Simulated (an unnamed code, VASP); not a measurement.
C: VASP beside the unnamed code

```
C
1.0
     0.00000    2.12700    3.44844
     1.22800    0.00000    3.44844
     1.22800    2.12700    0.00000
C
2
Direct
  0.16667 0.83333 0.16667
  0.83333 0.16667 0.83333
```

Change from the starting cell: zz strain of +3 %, PAW files.

Alike in both runs: task electric field gradients; functional PBE; k mesh 18 × 18 × 18; occupations fermi-dirac, width 0.05 eV; no spin polarisation.

|  | VASP | unnamed code |
| --- | --- | --- |
| version | VASP 6.6.1 | unnamed code |
| potentials or method | VASP PAW PBE potentials, release 64 (C) | PAW with the unnamed code's default frozen-core files, scalar-relativistic |
| plane-wave cutoff (eV) | 520 | 420 |
| valence electrons in the cell | 8 | 8 |

|  | VASP | unnamed code | unnamed code less VASP |
| --- | --- | --- | --- |
| pressure (GPa) | 4.6 | 4.2 | -0.45 |
| traceless stress, the component that is largest in VASP (GPa) | -1.94 | -1.42 | +0.518 |
| size of Vzz on the site where it differs most (V/Å²) | 31.1 | 23.7 | -7.49 |

With one functional, cell and mesh, what is left measures potentials, basis and numerics.

Run times:

|  | VASP | unnamed code |
| --- | --- | --- |
| wall time | not given | 14 s |
| run on | 1 core | 1 thread |
| processor | Intel Xeon 6975P-C (Granite Rapids) | Arm Neoverse V1 |
| launch command | `mpirun -np 1 vasp_std > vasp.out` | `dft run input.yaml --threads 1 --pin off --max-ram 3072MiB --backend cpu --events-out ev --progress --plain --runs-dir out` |

Each time is that of a single run on a host shared with other jobs, which can slow it. A run may also have computed things that aren't shown. The unnamed code was a development build. These times show the scale of the cost.
